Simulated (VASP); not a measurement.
# PW2 (Fm-3m) in VASP: single point with r2SCAN

Aim: the single point of PW2 with r2SCAN.

Program: VASP 6.6.1. These are calculated values, not measurements. Logs are shortened: lines on timing, memory, paths and dates and some standing lists are left out, and cuts for length are marked.

## 1. The cell of the first run

The structure is cubic, space group Fm-3m (No. 225). Conventional cell: a = 5.639 Å, b = 5.639 Å, c = 5.639 Å, α = 90.00°, β = 90.00°, γ = 90.00°. Within 3.2 Å of W (site symmetry -43m) lie 4 P at 2.44 Å and 6 W at 2.82 Å. Within 3.2 Å of P (site symmetry m-3m) lie 8 W at 2.44 Å.

## 2. Single point, r2SCAN

The input, POSCAR:

```
PW2
1.0
    0.0000000000      2.8194587200      2.8194587200
    2.8194587200      0.0000000000      2.8194587200
    2.8194587200      2.8194587200      0.0000000000
W P
2 1
Direct
    0.2500000000      0.2500000000      0.2500000000
    0.7500000000      0.7500000000      0.7500000000
    0.0000000000      0.0000000000      0.0000000000
```

The input, INCAR.step1:

```
SYSTEM = PW2
PREC = Accurate
ENCUT = 550
ISMEAR = -1
SIGMA = 0.0478
LREAL = .FALSE.
LASPH = .TRUE.
NELM = 120
NBANDS = 24
GGA = PE
ALGO = Normal
EDIFF = 1E-5
LWAVE = .TRUE.
LCHARG = .FALSE.
GGA_COMPAT = .FALSE.
```

The input, INCAR.step2:

```
SYSTEM = PW2
PREC = Accurate
ENCUT = 550
EDIFF = 1E-6
ISMEAR = -1
SIGMA = 0.0478
LREAL = .FALSE.
LASPH = .TRUE.
NELM = 120
ALGO = Normal
ISIF = 2
LWAVE = .FALSE.
LCHARG = .FALSE.
METAGGA = R2SCAN
LMIXTAU = .TRUE.
NBANDS = 24
ISTART = 1
GGA_COMPAT = .FALSE.
```

The input, KPOINTS:

```
regular mesh
0
G
  10 10 10
  0 0 0
```

Potentials or basis: VASP PAW PBE potentials, release 64 (W_sv, P).

Launch:

```sh
cat potpaw_PBE.64/W_sv/POTCAR potpaw_PBE.64/P/POTCAR > POTCAR
cp INCAR.step1 INCAR
mpirun -np 1 vasp_std > vasp.out
cp INCAR.step2 INCAR
mpirun -np 1 vasp_std > vasp.out
```

OUTCAR:

```text
SYSTEM = PW2
   PREC = Accurate
   ENCUT = 550
   EDIFF = 1E-6
   ISMEAR = -1
   LREAL = .FALSE.
   LASPH = .TRUE.
   NELM = 120
   ISIF = 2
   METAGGA = R2SCAN
   ISTART = 1

 ion  position               nearest neighbor table
   1  0.250  0.250  0.250-   3 2.44   3 2.44   3 2.44   3 2.44   2 2.82   2 2.82   2 2.82   2 2.82
                             2 2.82   2 2.82
   2  0.750  0.750  0.750-   3 2.44   3 2.44   3 2.44   3 2.44   1 2.82   1 2.82   1 2.82   1 2.82
                             1 2.82   1 2.82
   3  0.000  0.000  0.000-   2 2.44   2 2.44   2 2.44   1 2.44   2 2.44   1 2.44   1 2.44   1 2.44

  LATTYP: Found a face centered cubic cell.
 ALAT       =     5.6389174400

  Lattice vectors:

 A1 = (   0.0000000000,   2.8194587200,   2.8194587200)
 A2 = (   2.8194587200,   0.0000000000,   2.8194587200)
 A3 = (   2.8194587200,   2.8194587200,   0.0000000000)

Analysis of symmetry for initial positions (statically):
=====================================================================
 Subroutine PRICEL returns:
 Original cell was already a primitive cell.

 Routine SETGRP: Setting up the symmetry group for a
 face centered cubic supercell.

 Subroutine GETGRP returns: Found 48 space group operations
 (whereof 48 operations were pure point group operations)
 out of a pool of 48 trial point group operations.

The static configuration has the point symmetry O_h .

Analysis of symmetry for dynamics (positions and initial velocities):
=====================================================================
 Subroutine PRICEL returns:
 Original cell was already a primitive cell.

 Routine SETGRP: Setting up the symmetry group for a
 face centered cubic supercell.

 Subroutine GETGRP returns: Found 48 space group operations
 (whereof 48 operations were pure point group operations)
 out of a pool of 48 trial point group operations.

The dynamic configuration has the point symmetry O_h .

 Subroutine INISYM returns: Found 48 space group operations
 (whereof 48 operations are pure point group operations),
 and found     1 'primitive' translations

----------------------------------------------------------------------------------------

                                     Primitive cell

  volume of cell :      44.8257

  direct lattice vectors                    reciprocal lattice vectors
     0.000000000  2.819458720  2.819458720    -0.177339004  0.177339004  0.177339004
     2.819458720  0.000000000  2.819458720     0.177339004 -0.177339004  0.177339004
     2.819458720  2.819458720  0.000000000     0.177339004  0.177339004 -0.177339004

  length of vectors
     3.987316760  3.987316760  3.987316760     0.307160164  0.307160164  0.307160164

  position of ions in fractional coordinates (direct lattice)
     0.250000000  0.250000000  0.250000000
     0.750000000  0.750000000  0.750000000
     0.000000000  0.000000000  0.000000000

  ion indices of the primitive-cell ions
   primitive index   ion index
                 1           1
                 2           2
                 3           3

----------------------------------------------------------------------------------------

 KPOINTS: regular mesh

Automatic generation of k-mesh.
 Grid dimensions read from file:
 generate k-points for:   10   10   10

 Generating k-lattice:

  Cartesian coordinates                     Fractional coordinates (reciprocal lattice)
    -0.017733900  0.017733900  0.017733900     0.100000000  0.000000000  0.000000000
     0.017733900 -0.017733900  0.017733900     0.000000000  0.100000000  0.000000000
     0.017733900  0.017733900 -0.017733900     0.000000000  0.000000000  0.100000000

  Length of vectors
     0.030716016  0.030716016  0.030716016

  Shift w.r.t. Gamma in fractional coordinates (k-lattice)
     0.000000000  0.000000000  0.000000000

 Subroutine IBZKPT returns following result:
 ===========================================

 Found     47 irreducible k-points:

 Following reciprocal coordinates:
            Coordinates               Weight
  0.000000  0.000000  0.000000      1.000000
  0.100000  0.000000  0.000000      8.000000
  0.200000  0.000000  0.000000      8.000000
  0.300000  0.000000  0.000000      8.000000
  0.400000  0.000000  0.000000      8.000000
  0.500000  0.000000  0.000000      4.000000
[... 16 lines left out ...]
  0.300000  0.300000  0.000000      6.000000
  0.400000  0.300000  0.000000     24.000000
 [... further k-points ...]
   k-points           NKPTS =     47   k-points in BZ     NKDIM =     47   number of bands    NBANDS=     24
   number of dos      NEDOS =    301   number of ions     NIONS =      3
   total plane-waves  NPLWV =  27000
   dimension x,y,z NGX =    30 NGY =   30 NGZ =   30
   dimension x,y,z NGXF=    60 NGYF=   60 NGZF=   60
   ions per type =               2   1
   NGX,Y,Z   is equivalent  to a cutoff of  12.51, 12.51, 12.51 a.u.
   NGXF,Y,Z  is equivalent  to a cutoff of  25.02, 25.02, 25.02 a.u.
 SYSTEM =  PW2
   PREC   = accura    normal or accurate (medium, high low for compatibility)
   ISTART =      1    job   : 0-new  1-cont  2-samecut
   ICHARG =      0    charge: 1-file 2-atom 10-const
   ISPIN  =      1    spin polarized calculation?
   LNONCOLLINEAR =      F non collinear calculations
   LSORBIT =      F    spin-orbit coupling
   LASPH  =      T    aspherical Exc in radial PAW
   ENCUT  =  550.0 eV  40.42 Ry    6.36 a.u.   7.62  7.62  7.62*2*pi/ulx,y,z
   NELM   =    120;   NELMIN=  2; NELMDL=  0     # of ELM steps
   EDIFF  = 0.1E-05   stopping-criterion for ELM
   LREAL  =      F    real-space projection
   EDIFFG = 0.1E-04   stopping-criterion for IOM
   NSW    =      0    number of steps for IOM
   IBRION =     -1    ionic relax: 0-MD 1-quasi-New 2-CG
   NFREE  =      0    steps in history (QN), initial steepest desc. (CG)
   ISIF   =      2    stress and relaxation
   ISYM   =      2    0-nonsym 1-usesym 2-fastsym
   POTIM  = 0.5000    time-step for ionic-motion
   TEBEG  =    0.0;   TEEND  =   0.0 temperature during run
   PSTRESS=    0.0 pullay stress
   NELECT =      33.0000    total number of electrons
   NUPDOWN=      -1.0000    fix difference up-down
   EMIN   =  10.00;   EMAX   =-10.00  energy-range for DOS
   EFERMI =   0.00;   METHOD = LEGACY
   ISMEAR =    -1;   SIGMA  =   0.05  broadening in eV -4-tet -1-fermi 0-gaus
   EFERMI_NEDOS =   21; number of points for ismear=-14 and -15
   IALGO  =     38    algorithm
   IMIX   =      4    mixing-type and parameters
     AMIX     =   0.40;   BMIX     =  1.00
     AMIX_MAG =   1.60;   BMIX_MAG =  1.00
  volume/ion in A,a.u.               =      14.94       100.83
  Fermi-wavevector in a.u.,A,eV,Ry     =   1.478213  2.793418 29.730284  2.185114
  Thomas-Fermi vector in A             =   2.592522
   LORBIT       =      0    0 simple, 1 ext, 2 COOP (PROOUT), +10 PAW based schemes
   METAGGA = R2SCAN    functional components
   LHFCALC =     F    Hartree Fock is set to
   AEXX    =    0.0000 exact exchange contribution
   IVDW    =     0    specifies the selected vdW correction
   LEPSILON=     F    determine dielectric tensor
   LRPA    =     F    only Hartree local field effects (RPA)
 non-spin polarized calculation
  energy-cutoff  :      550.00
  volume of cell :       44.83
 maximum number of plane-waves:      1363
   NGX = 15   NGY = 15   NGZ = 15

 number of electron      32.9999997 magnetization

 Free energy of the ion-electron system (eV)
  ---------------------------------------------------
  ext. energy  EPLUGINS =         0.00000000
  ---------------------------------------------------
  free energy    TOTEN  =      -110.07601760 eV

  energy without entropy =     -110.04850869  energy(sigma->0) =     -110.06226314

 E-fermi :  11.3041     XC(G=0): -13.9464

 val. band max:       11.2903507382   @ k =   0.3000   0.2000   0.1000
 cond. band min:      11.3075936296   @ k =   0.4000   0.3000   0.1000
 fundamental gap:      0.0172428915
 Fermi energy:        11.3040749751

 k-point     1 :       0.0000    0.0000    0.0000
  band No.  band energies     occupation
      1     -64.5448      2.00000
      2     -64.3988      2.00000
      3     -28.4607      2.00000
      4     -28.4607      2.00000
      5     -28.4607      2.00000
      6     -27.8765      2.00000
[... 16 lines left out ...]
     23      17.0757      0.00000
     24      17.6410      0.00000

 k-point     2 :       0.1000    0.0000    0.0000
  band No.  band energies     occupation
      1     -64.5411      2.00000
      2     -64.4023      2.00000
      3     -28.4509      2.00000
      4     -28.4479      2.00000
      5     -28.4479      2.00000
      6     -27.8968      2.00000
[... 16 lines left out ...]
     23      17.2060      0.00000
     24      17.5427      0.00000

 k-point     3 :       0.2000    0.0000    0.0000
  band No.  band energies     occupation
      1     -64.5306      2.00000
      2     -64.4125      2.00000
      3     -28.4216      2.00000
      4     -28.4103      2.00000
      5     -28.4103      2.00000
      6     -27.9535      2.00000
[... 16 lines left out ...]
     23      17.5800      0.00000
     24      18.2947      0.00000

 k-point     4 :       0.3000    0.0000    0.0000
  band No.  band energies     occupation
      1     -64.5142      2.00000
      2     -64.4284      2.00000
      3     -28.3732      2.00000
      4     -28.3505      2.00000
      5     -28.3505      2.00000
      6     -28.0355      2.00000
[... 16 lines left out ...]
     23      18.0024      0.00000
     24      19.0444      0.00000

 k-point     5 :       0.4000    0.0000    0.0000
  band No.  band energies     occupation
      1     -64.4936      2.00000
      2     -64.4486      2.00000
      3     -28.3073      2.00000
      4     -28.2733      2.00000
      5     -28.2733      2.00000
      6     -28.1284      2.00000
[... 16 lines left out ...]
     23      18.3434      0.00000
     24      19.7295      0.00000

 k-point     6 :       0.5000    0.0000    0.0000
  band No.  band energies     occupation
      1     -64.4711      2.00000
      2     -64.4710      2.00000
      3     -28.2412      2.00000
      4     -28.2047      2.00000
      5     -28.1915      2.00000
      6     -28.1915      2.00000
[... 16 lines left out ...]
     23      18.4783      0.00000
     24      20.1216      0.00000
[... 379 lines left out ...]
 k-point    21 :      -0.3000    0.2000    0.0000
  band No.  band energies     occupation
      1     -64.4941      2.00000
      2     -64.4479      2.00000
      3     -28.5551      2.00000
      4     -28.2566      2.00000
      5     -28.2278      2.00000
      6     -28.1626      2.00000
[... 16 lines left out ...]
     23      17.5155      0.00000
     24      19.2187      0.00000

 k-point    22 :      -0.2000    0.2000    0.0000
  band No.  band energies     occupation
      1     -64.5105      2.00000
      2     -64.4319      2.00000
      3     -28.5374      2.00000
      4     -28.2590      2.00000
      5     -28.2395      2.00000
      6     -28.1495      2.00000
[... 16 lines left out ...]
     23      17.5196      0.00000
     24      18.4543      0.00000

 k-point    23 :       0.3000    0.3000    0.0000
  band No.  band energies     occupation
      1     -64.5122      2.00000
      2     -64.4300      2.00000
      3     -28.5308      2.00000
      4     -28.5308      2.00000
      5     -28.4196      2.00000
      6     -27.9905      2.00000
[... 16 lines left out ...]
     23      16.9198      0.00000
     24      20.1551      0.00000

 k-point    24 :       0.4000    0.3000    0.0000
  band No.  band energies     occupation
      1     -64.5028      2.00000
      2     -64.4390      2.00000
      3     -28.5351      2.00000
      4     -28.5295      2.00000
      5     -28.5217      2.00000
      6     -27.8905      2.00000
[... 16 lines left out ...]
     23      17.0631      0.00000
     24      20.1632      0.00000

 [... further k-points ...]

------------------------ aborting loop because EDIFF is reached ----------------------------------------

  FORCE on cell =-STRESS in cart. coord.  units (eV):
  Direction    XX          YY          ZZ          XY          YZ          ZX
  --------------------------------------------------------------------------------------
  -------------------------------------------------------------------------------------
  Total        3.9302200      3.9302200      3.9302200      0.0000000     -0.0000000      0.0000000
  in kB      140.4753841    140.4753841    140.4753841      0.0000000     -0.0000000      0.0000000
  external PRESSURE =     140.4753841 kB  Pullay stress =       0.0000000 kB

 VOLUME and BASIS-vectors are now :
 -----------------------------------------------------------------------------
  energy-cutoff  :      550.00
  volume of cell :       44.83
      direct lattice vectors                 reciprocal lattice vectors
     0.000000000  2.819458720  2.819458720    -0.177339004  0.177339004  0.177339004
     2.819458720  0.000000000  2.819458720     0.177339004 -0.177339004  0.177339004
     2.819458720  2.819458720  0.000000000     0.177339004  0.177339004 -0.177339004

 POSITION                                       TOTAL-FORCE (eV/Angst)
 -----------------------------------------------------------------------------------
      1.40973      1.40973      1.40973        -0.000000     -0.000000     -0.000000
      4.22919      4.22919      4.22919         0.000000      0.000000      0.000000
      0.00000      0.00000      0.00000         0.000000      0.000000      0.000000
 -----------------------------------------------------------------------------------
    total drift:                               -0.000000      0.000000      0.000000

  FREE ENERGIE OF THE ION-ELECTRON SYSTEM (eV)
  ---------------------------------------------------
  free  energy   TOTEN  =      -110.0760176019 eV

  energy  without entropy=     -110.0485086868  energy(sigma->0) =     -110.06226314
```

It took 3.3 min on 1 thread of Intel Xeon 8481C, shared host; peak memory 0.2 GiB.

Results:

```yaml
Free_energy: -110.0760 eV
Pressure: 14.0 GPa
Band_gap_on_the_k_mesh: zero (an odd number of electrons rules out a gap without spin polarisation)
```

Caveat: the cell stands under pressure; the PAW data sets were made with another functional, which shifts forces and pressure a little; spin-orbit coupling is left out, which moves the levels of the heavy elements.
